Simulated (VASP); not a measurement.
# PtSe2 in VASP: further runs, part 2 of 2

VASP 6.6.1. Earlier steps stand in the parts before.

## (3) Single point, PBE (strain -3.0%)

INCAR reads:

```
PREC = Accurate
ENCUT = 520
EDIFF = 1E-6
ISMEAR = -1
SIGMA = 0.02
LREAL = False
LASPH = True
NELM = 100
ALGO = Normal
ISIF = 2
LWAVE = False
LCHARG = False
LDIPOL = True
IDIPOL = 3
DIPOL = 0.5 0.5 0.299
GGA = PE
NBANDS = 18
```

KPOINTS reads:

```
regular mesh
0
Gamma
  12 12 1
```

POSCAR reads:

```
PtSe2
1.0
    3.5917035495      0.0000000000      0.0000000000
   -1.7958517748      3.1105065168      0.0000000000
    0.0000000000      0.0000000000     30.0620632936
Pt Se
1 2
Direct
    0.0000000000      0.0000000000      0.2993806484
    0.3333333333      0.6666666667      0.3452792205
    0.6666666667      0.3333333333      0.2534820762
```

Potentials or basis: VASP PAW PBE potentials, release 64 (Pt, Se).

Run with:

```console
cat potpaw_PBE.64/Pt/POTCAR potpaw_PBE.64/Se/POTCAR > POTCAR
mpirun -np 1 vasp_std > vasp.out
```

OUTCAR:

```text
PREC = Accurate
   ENCUT = 520
   EDIFF = 1E-6
   ISMEAR = -1
   LREAL = False
   LASPH = True
   NELM = 100
   ISIF = 2
   GGA = PE

 ion  position               nearest neighbor table
   1  0.000  0.000  0.299-   2 2.49   2 2.49   2 2.49   3 2.49   3 2.49   3 2.49
   2  0.333  0.667  0.345-   1 2.49   1 2.49   1 2.49
   3  0.667  0.333  0.253-   1 2.49   1 2.49   1 2.49

  LATTYP: Found a hexagonal cell.
 ALAT       =     3.5917035495
 C/A-ratio  =     8.3698620666

  Lattice vectors:

 A1 = (   3.5917035495,   0.0000000000,   0.0000000000)
 A2 = (  -1.7958517748,   3.1105065168,   0.0000000000)
 A3 = (   0.0000000000,   0.0000000000,  30.0620632936)

Analysis of symmetry for initial positions (statically):
=====================================================================
 Subroutine PRICEL returns:
 Original cell was already a primitive cell.

 Routine SETGRP: Setting up the symmetry group for a
 hexagonal supercell.

 Subroutine GETGRP returns: Found 12 space group operations
 (whereof  6 operations were pure point group operations)
 out of a pool of 24 trial point group operations.

[... 167 lines left out ...]
 cond. band min:      -2.2014951924   @ k =   0.2500   0.2500   0.0000
 fundamental gap:      1.1741476724
 Fermi energy:        -2.9167956474

 k-point     1 :       0.0000    0.0000    0.0000
  band No.  band energies     occupation
      1     -17.8551      2.00000
      2     -16.1446      2.00000
      3      -9.1151      2.00000
      4      -8.7094      2.00000
      5      -8.7094      2.00000
      6      -6.5867      2.00000
[... 376 lines left out ...]
      5      -8.7376      2.00000
      6      -7.2228      2.00000
[... 10 lines left out ...]
     17       5.2888      0.00000
     18       5.9172      0.00000

------------------------ aborting loop because EDIFF is reached ----------------------------------------

 vacuum level on the upper side and lower side of the slab       (xc-potential included)        -0.007        -0.007

  FORCE on cell =-STRESS in cart. coord.  units (eV):
  Direction    XX          YY          ZZ          XY          YZ          ZX
  --------------------------------------------------------------------------------------
  -------------------------------------------------------------------------------------
  Total        3.4296407      3.4296407      0.6307485     -0.0000000     -0.0000000     -0.0000000
  in kB       16.3609617     16.3609617      3.0089599     -0.0000000     -0.0000000     -0.0000000
  external PRESSURE =      11.9102944 kB  Pullay stress =       0.0000000 kB

 VOLUME and BASIS-vectors are now :
 -----------------------------------------------------------------------------
  energy-cutoff  :      520.00
  volume of cell :      335.85
      direct lattice vectors                 reciprocal lattice vectors
     3.591703550  0.000000000  0.000000000     0.278419415  0.160745524  0.000000000
    -1.795851775  3.110506517  0.000000000     0.000000000  0.321491048  0.000000000
     0.000000000  0.000000000 30.062063294     0.000000000  0.000000000  0.033264516

 POSITION                                       TOTAL-FORCE (eV/Angst)
 -----------------------------------------------------------------------------------
      0.00000      0.00000      9.00000         0.000000      0.000000      0.000000
     -0.00000      2.07367     10.37981        -0.000000      0.000000      0.234025
      1.79585      1.03684      7.62019         0.000000     -0.000000     -0.234025
 -----------------------------------------------------------------------------------
    total drift:                                0.000000     -0.000000      0.000150

  FREE ENERGIE OF THE ION-ELECTRON SYSTEM (eV)
  ---------------------------------------------------
  free  energy   TOTEN  =       -14.1669383654 eV

  energy  without entropy=      -14.1669383654  energy(sigma->0) =      -14.16693837

 vacuum level on the upper side and lower side of the slab         1.998         1.998
```

OSZICAR:

```text
N       E                     dE             d eps       ncg     rms          rms(c)
DAV:   1     0.175137909210E+03    0.17514E+03   -0.68478E+03   684   0.860E+02
DAV:   2     0.604375143847E+01   -0.16909E+03   -0.15659E+03  1048   0.155E+02
DAV:   3    -0.146084754160E+02   -0.20652E+02   -0.20246E+02   884   0.668E+01
[... 19 lines left out ...]
DAV:  23    -0.141669226243E+02   -0.10015E-04   -0.17541E-05   822   0.201E-02    0.153E-03
DAV:  24    -0.141669294250E+02   -0.68007E-05   -0.26585E-07   686   0.278E-03    0.207E-03
DAV:  25    -0.141669344083E+02   -0.49833E-05   -0.88909E-08   688   0.165E-03    0.534E-04
DAV:  26    -0.141669373819E+02   -0.29737E-05   -0.25220E-07   694   0.250E-03    0.369E-03
DAV:  27    -0.141669383654E+02   -0.98350E-06   -0.13634E-07   694   0.178E-03
   1 F= -.14166938E+02 E0= -.14166938E+02  d E =-.581097E-11
```

Wall time 2.3 min (1 thread of AMD EPYC 9R45 (Zen 5), shared host); peak memory 0.46 GiB.

Results:

```
Free energy            : -14.1669 eV
Largest force          : 0.234 eV/Å
Band gap on the k mesh : 1.17 eV, indirect (least direct gap 1.54 eV)
```

Forces on the atoms (eV/Å):
```
Pt   0.000  0.000  0.000
Se   0.000  0.000  0.234
Se   0.000  0.000 -0.234
```

Caveat: the cell differs from its parent crystal (strain -3.0%); spin-orbit coupling is left out, which moves the levels of the heavy elements.

## (4) Single point, PBE (strain -2.0%)

INCAR reads:

```
SYSTEM = PtSe2
PREC = Accurate
ENCUT = 520
EDIFF = 1E-6
ISMEAR = -1
SIGMA = 0.02
LREAL = .False.
LASPH = .True.
NELM = 100
ALGO = Normal
ISIF = 2
LWAVE = .False.
LCHARG = .False.
LDIPOL = .True.
IDIPOL = 3
DIPOL = 0.5 0.5 0.299
GGA = PE
NBANDS = 18
```

KPOINTS reads:

```
Automatic mesh
0
Gamma
  12 12 1
  0 0 0
```

POSCAR reads:

```
PtSe2
1.0
    3.6287314212      0.0000000000      0.0000000000
   -1.8143657106      3.1425735943      0.0000000000
    0.0000000000      0.0000000000     30.0620632936
Pt Se
1 2
Direct
    0.0000000000      0.0000000000      0.2993806484
    0.3333333333      0.6666666667      0.3445809370
    0.6666666667      0.3333333333      0.2541803597
```

Potentials or basis: VASP PAW PBE potentials, release 64 (Pt, Se).

Run with:

```console
cat potpaw_PBE.64/Pt/POTCAR potpaw_PBE.64/Se/POTCAR > POTCAR
mpirun -np 1 vasp_std > vasp.out
```

OUTCAR:

```text
SYSTEM = PtSe2
   PREC = Accurate
   ENCUT = 520
   EDIFF = 1E-6
   ISMEAR = -1
   LREAL = .False.
   LASPH = .True.
   NELM = 100
   ISIF = 2
   GGA = PE

 ion  position               nearest neighbor table
   1  0.000  0.000  0.299-   2 2.50   2 2.50   2 2.50   3 2.50   3 2.50   3 2.50
   2  0.333  0.667  0.345-   1 2.50   1 2.50   1 2.50
   3  0.667  0.333  0.254-   1 2.50   1 2.50   1 2.50

  LATTYP: Found a hexagonal cell.
 ALAT       =     3.6287314212
 C/A-ratio  =     8.2844553107

  Lattice vectors:

 A1 = (   3.6287314212,   0.0000000000,   0.0000000000)
 A2 = (  -1.8143657106,   3.1425735943,   0.0000000000)
 A3 = (   0.0000000000,   0.0000000000,  30.0620632936)

Analysis of symmetry for initial positions (statically):
=====================================================================
 Subroutine PRICEL returns:
 Original cell was already a primitive cell.

 Routine SETGRP: Setting up the symmetry group for a
 hexagonal supercell.

 Subroutine GETGRP returns: Found 12 space group operations
 (whereof  6 operations were pure point group operations)
 out of a pool of 24 trial point group operations.

The static configuration has the point symmetry C_3v.
[... 169 lines left out ...]

 k-point     1 :       0.0000    0.0000    0.0000
  band No.  band energies     occupation
      1     -17.8539      2.00000
      2     -16.1111      2.00000
      3      -9.0586      2.00000
      4      -8.7825      2.00000
      5      -8.7825      2.00000
      6      -6.6191      2.00000
[... 376 lines left out ...]
      5      -8.7315      2.00000
      6      -7.2362      2.00000
[... 10 lines left out ...]
     17       5.2030      0.00000
     18       5.6903      0.00000

------------------------ aborting loop because EDIFF is reached ----------------------------------------

 vacuum level on the upper side and lower side of the slab       (xc-potential included)        -0.007        -0.007

  FORCE on cell =-STRESS in cart. coord.  units (eV):
  Direction    XX          YY          ZZ          XY          YZ          ZX
  --------------------------------------------------------------------------------------
  -------------------------------------------------------------------------------------
  Total        2.6855357      2.6855357      0.5663862      0.0000000      0.0000000      0.0000000
  in kB       12.5511188     12.5511188      2.6470623      0.0000000      0.0000000      0.0000000
  external PRESSURE =       9.2497667 kB  Pullay stress =       0.0000000 kB

 VOLUME and BASIS-vectors are now :
 -----------------------------------------------------------------------------
  energy-cutoff  :      520.00
  volume of cell :      342.81
      direct lattice vectors                 reciprocal lattice vectors
     3.628731421  0.000000000  0.000000000     0.275578400  0.159105264  0.000000000
    -1.814365711  3.142573594  0.000000000     0.000000000  0.318210527  0.000000000
     0.000000000  0.000000000 30.062063294     0.000000000  0.000000000  0.033264516

 POSITION                                       TOTAL-FORCE (eV/Angst)
 -----------------------------------------------------------------------------------
      0.00000      0.00000      9.00000        -0.000000      0.000000      0.000000
     -0.00000      2.09505     10.35881        -0.000000      0.000000      0.213960
      1.81437      1.04752      7.64119         0.000000     -0.000000     -0.213960
 -----------------------------------------------------------------------------------
    total drift:                                0.000000      0.000000      0.000131

  FREE ENERGIE OF THE ION-ELECTRON SYSTEM (eV)
  ---------------------------------------------------
  free  energy   TOTEN  =       -14.2205812460 eV

  energy  without entropy=      -14.2205812460  energy(sigma->0) =      -14.22058125

 vacuum level on the upper side and lower side of the slab         1.960         1.959
```

OSZICAR:

```text
N       E                     dE             d eps       ncg     rms          rms(c)
DAV:   1     0.172763393071E+03    0.17276E+03   -0.66680E+03   684   0.847E+02
DAV:   2     0.346398974966E+01   -0.16930E+03   -0.15980E+03  1132   0.153E+02
DAV:   3    -0.147762049421E+02   -0.18240E+02   -0.18110E+02   868   0.639E+01
[... 19 lines left out ...]
DAV:  23    -0.142205747286E+02   -0.11258E-04   -0.94346E-07   676   0.475E-03    0.893E-03
DAV:  24    -0.142205769579E+02   -0.22293E-05   -0.14890E-06   708   0.601E-03    0.249E-03
DAV:  25    -0.142205782844E+02   -0.13265E-05   -0.42918E-07   704   0.334E-03    0.662E-03
DAV:  26    -0.142205804940E+02   -0.22096E-05   -0.15818E-07   680   0.219E-03    0.295E-03
DAV:  27    -0.142205812460E+02   -0.75202E-06   -0.12959E-07   704   0.184E-03
   1 F= -.14220581E+02 E0= -.14220581E+02  d E =-.770810E-11
```

stdout:

```text
POSCAR found type information on POSCAR PtSe
 POSCAR found :  2 types and       3 ions
 scaLAPACK will be used
 LDA part: xc-table for (Slater+PW92), standard interpolation
 POSCAR, INCAR and KPOINTS ok, starting setup
 FFT: planning ... GRIDC
 FFT: planning ... GRID_SOFT
 FFT: planning ... GRID
 WAVECAR not read
 entering main loop
```

It took 2.3 min on 1 thread of AMD EPYC 9R45 (Zen 5), shared host; peak memory 0.46 GiB.

What came out:

| Item | Value |
| --- | --- |
| Free energy | -14.2206 eV |
| Largest force | 0.214 eV/Å |
| Band gap on the k mesh | 1.29 eV, indirect (least direct gap 1.61 eV) |

Forces in eV/Å, atoms in the order of the input:
```
Pt   0.000  0.000  0.000
Se   0.000  0.000  0.214
Se   0.000  0.000 -0.214
```

Levels at points of the mesh, in eV from the valence-band top:
| k point | band 7 | band 8 | band 9 | band 10 | band 11 | band 12 | band 13 | band 14 | band 15 | band 16 |
| --- | --- | --- | --- | --- | --- | --- | --- | --- | --- | --- |
| (0.00, 0.00, 0.00) | -3.11 | -1.58 | -0.97 | -0.01 | -0.01 | 2.94 | 2.94 | 4.42 | 5.05 | 5.47 |
| (0.50, 0.00, 0.00) | -2.58 | -2.43 | -2.05 | -1.81 | -1.76 | 2.40 | 2.63 | 4.53 | 5.99 | 7.38 |

Caveat: the cell differs from its parent crystal (strain -2.0%); spin-orbit coupling is left out, which moves the levels of the heavy elements.

## (5) Single point, PBE (strain -1.0%)

INCAR reads:

```
PREC = Accurate
ENCUT = 520
EDIFF = 1E-6
ISMEAR = -1
SIGMA = 0.02
LREAL = F
LASPH = T
NELM = 80
ALGO = Normal
ISIF = 2
LWAVE = F
LCHARG = F
LDIPOL = T
IDIPOL = 3
DIPOL = 0.5 0.5 0.299
GGA = PE
NBANDS = 18
```

KPOINTS reads:

```
regular mesh
0
Gamma
  12 12 1
```

POSCAR reads:

```
PtSe2
1.0
    3.6657592928      0.0000000000      0.0000000000
   -1.8328796464      3.1746406718      0.0000000000
    0.0000000000      0.0000000000     30.0620632936
Pt Se
1 2
Direct
    0.0000000000      0.0000000000      0.2993806484
    0.3333333333      0.6666666667      0.3438906379
    0.6666666667      0.3333333333      0.2548706588
```

Potentials or basis: VASP PAW PBE potentials, release 64 (Pt, Se).

Run with:

```console
cat potpaw_PBE.64/Pt/POTCAR potpaw_PBE.64/Se/POTCAR > POTCAR
mpirun -np 1 vasp_std > vasp.out
```

OUTCAR:

```text
PREC = Accurate
   ENCUT = 520
   EDIFF = 1E-6
   ISMEAR = -1
   LREAL = F
   LASPH = T
   NELM = 80
   ISIF = 2
   GGA = PE

 ion  position               nearest neighbor table
   1  0.000  0.000  0.299-   2 2.50   2 2.50   2 2.50   3 2.50   3 2.50   3 2.50
   2  0.333  0.667  0.344-   1 2.50   1 2.50   1 2.50
   3  0.667  0.333  0.255-   1 2.50   1 2.50   1 2.50

  LATTYP: Found a hexagonal cell.
 ALAT       =     3.6657592928
 C/A-ratio  =     8.2007739441

  Lattice vectors:
[... 590 lines left out ...]

  FORCE on cell =-STRESS in cart. coord.  units (eV):
  Direction    XX          YY          ZZ          XY          YZ          ZX
  --------------------------------------------------------------------------------------
  -------------------------------------------------------------------------------------
  Total        1.9455773      1.9455773      0.5119668      0.0000000      0.0000000      0.0000000
  in kB        8.9100835      8.9100835      2.3446339      0.0000000      0.0000000      0.0000000
  external PRESSURE =       6.7216003 kB  Pullay stress =       0.0000000 kB

 VOLUME and BASIS-vectors are now :
 -----------------------------------------------------------------------------
  energy-cutoff  :      520.00
  volume of cell :      349.85
      direct lattice vectors                 reciprocal lattice vectors
     3.665759293  0.000000000  0.000000000     0.272794780  0.157498140  0.000000000
    -1.832879646  3.174640672  0.000000000     0.000000000  0.314996279  0.000000000
     0.000000000  0.000000000 30.062063294     0.000000000  0.000000000  0.033264516

 POSITION                                       TOTAL-FORCE (eV/Angst)
 -----------------------------------------------------------------------------------
      0.00000      0.00000      9.00000         0.000000      0.000000      0.000000
     -0.00000      2.11643     10.33806        -0.000000      0.000000      0.197708
      1.83288      1.05821      7.66194         0.000000     -0.000000     -0.197708
 -----------------------------------------------------------------------------------
    total drift:                                0.000000     -0.000000      0.000068

  FREE ENERGIE OF THE ION-ELECTRON SYSTEM (eV)
  ---------------------------------------------------
  free  energy   TOTEN  =       -14.2593758833 eV

  energy  without entropy=      -14.2593758833  energy(sigma->0) =      -14.25937588

 vacuum level on the upper side and lower side of the slab         1.922         1.922
```

It took 2.1 min on 1 thread of AMD EPYC 9R45 (Zen 5), shared host; peak memory 0.45 GiB.

What came out:

| Item | Value |
| --- | --- |
| Free energy | -14.2594 eV |
| Largest force | 0.198 eV/Å |
| Band gap on the k mesh | 1.34 eV, indirect (least direct gap 1.66 eV) |

Forces in eV/Å, atoms in the order of the input:
```
Pt   0.000  0.000  0.000
Se   0.000  0.000  0.198
Se   0.000  0.000 -0.198
```

Levels at points of the mesh, in eV from the valence-band top:
```csv
k point,band 7,band 8,band 9,band 10,band 11,band 12,band 13,band 14,band 15,band 16
"(0.00, 0.00, 0.00)",-3.01,-1.43,-0.81,-0.01,-0.01,2.97,2.97,4.48,5.12,5.55
"(0.50, 0.00, 0.00)",-2.46,-2.38,-2.02,-1.82,-1.61,2.42,2.68,4.61,6.08,7.50
```

Caveat: the cell differs from its parent crystal (strain -1.0%); spin-orbit coupling is left out, which moves the levels of the heavy elements.

## (6) Single point, PBE (strain +1.0%)

INCAR reads:

```
PREC = Accurate
ENCUT = 520
EDIFF = 1E-7
ISMEAR = -1
SIGMA = 0.02
LREAL = False
LASPH = True
NELM = 80
ALGO = Normal
ISIF = 2
LWAVE = False
LCHARG = False
LDIPOL = True
IDIPOL = 3
DIPOL = 0.5 0.5 0.299
GGA = PE
NBANDS = 18
```

KPOINTS reads:

```
Automatic mesh
0
Gamma
  12 12 1
```

POSCAR reads:

```
PtSe2
1.0
    3.7398150361      0.0000000000      0.0000000000
   -1.8699075181      3.2387748267      0.0000000000
    0.0000000000      0.0000000000     30.0620632936
Pt Se
1 2
Direct
    0.0000000000      0.0000000000      0.2993806484
    0.3333333333      0.6666666667      0.3425724777
    0.6666666667      0.3333333333      0.2561888190
```

Potentials or basis: VASP PAW PBE potentials, release 64 (Pt, Se).

Run with:

```console
cat potpaw_PBE.64/Pt/POTCAR potpaw_PBE.64/Se/POTCAR > POTCAR
mpirun -np 1 vasp_std > vasp.out
```

Wall time 2.1 min (1 thread of AMD EPYC 9R45 (Zen 5), shared host); peak memory 0.46 GiB.

Results (log left out):

```
Free energy            : -14.2941 eV
Largest force          : 0.161 eV/Å
Band gap on the k mesh : 1.41 eV, indirect (least direct gap 1.58 eV)
```

Forces on the atoms (eV/Å):
```
Pt   0.000  0.000  0.000
Se   0.000  0.000  0.161
Se   0.000  0.000 -0.161
```

Levels at points of the mesh, in eV from the valence-band top:
```tsv
k point	band 8	band 9	band 10	band 11	band 12	band 13	band 14	band 15
(0.00, 0.00, 0.00)	-1.17	-0.55	0.00	0.00	3.00	3.00	4.56	5.26
(0.50, 0.00, 0.00)	-2.26	-1.93	-1.83	-1.34	2.42	2.76	4.75	6.23
```

Caveat: the cell differs from its parent crystal (strain +1.0%); spin-orbit coupling is left out, which moves the levels of the heavy elements.

## (7) Summary

```csv
cell,gap on the mesh (eV),largest force (eV/Å)
"a = 3.555, b = 3.555, c = 30.062 Å, angles 90.0, 90.0, 120.0°, 3 atoms",1.05,0.25
"a = 3.592, b = 3.592, c = 30.062 Å, angles 90.0, 90.0, 120.0°, 3 atoms",1.17,0.23
"a = 3.629, b = 3.629, c = 30.062 Å, angles 90.0, 90.0, 120.0°, 3 atoms",1.29,0.21
"a = 3.666, b = 3.666, c = 30.062 Å, angles 90.0, 90.0, 120.0°, 3 atoms",1.34,0.20
"a = 3.740, b = 3.740, c = 30.062 Å, angles 90.0, 90.0, 120.0°, 3 atoms",1.41,0.16
```

Alike in all rows: task single point; level PBE; potentials or basis VASP PAW PBE potentials, release 64 (Pt, Se); no spin polarisation; k mesh 12 × 12 × 1; cutoff (eV) 520; smearing fermi-dirac 0.02 eV.

Caveats: spin-orbit coupling is left out, which moves the levels of the heavy elements.

Absolute energies hang on the potentials; compare differences alone.
